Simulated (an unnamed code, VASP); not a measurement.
# One calculation of MgSe, two programs

```
CELL_PARAMETERS angstrom
0.00000 3.08725 3.08725
3.08725 0.00000 3.08725
3.08725 3.08725 0.00000
ATOMIC_POSITIONS crystal
Mg 0.00000 0.00000 0.00000
Se 0.75000 0.75000 0.75000
```

Alike in both runs: task single point; functional PBE; k mesh 6 × 6 × 6; occupations gaussian, width 0.1 eV; no spin polarisation.

|  | VASP | unnamed code |
| --- | --- | --- |
| version | VASP 6.6.1 | unnamed code |
| potentials or method | VASP PAW PBE potentials, release 64 (Mg, Se), cutoff 600 eV | scalar-relativistic, plane waves, PAW |
| valence electrons in the cell | 8 | 26 |

The unnamed code gave:

| Item | Value |
| --- | --- |
| gap on the k mesh at the Fermi level (eV) | 2.18 |
| least direct gap on the mesh (eV) | 2.18 |
| pressure (GPa) | -3.3 |

**Question.** What did VASP give for the same quantities?

**Answer.** gap on the k mesh at the Fermi level (eV): 2.17; least direct gap on the mesh (eV): 2.17; pressure (GPa): -3.4.

With one functional, cell and mesh, what is left measures potentials, basis and numerics. VASP's potentials hold 8 valence electrons a cell and the unnamed code's 26, so a difference there can come from the potentials and not from the codes.

Cost of the runs:

|  | VASP | unnamed code |
| --- | --- | --- |
| wall time | not given | 3.4 s |
| run on | 1 core | 1 thread |
| processor | Intel Xeon 6975P-C (Granite Rapids) | not recorded |
| launch command | `mpirun -np 1 vasp_std > vasp.out` | `dft run input.yaml --threads 1 --pin off --max-ram 1331MiB --backend cpu --events-out ev --progress --plain --runs-dir out` |

Each run was timed once on a shared host, so it is rough. A run may also have computed things that aren't shown. The unnamed code was a development build.
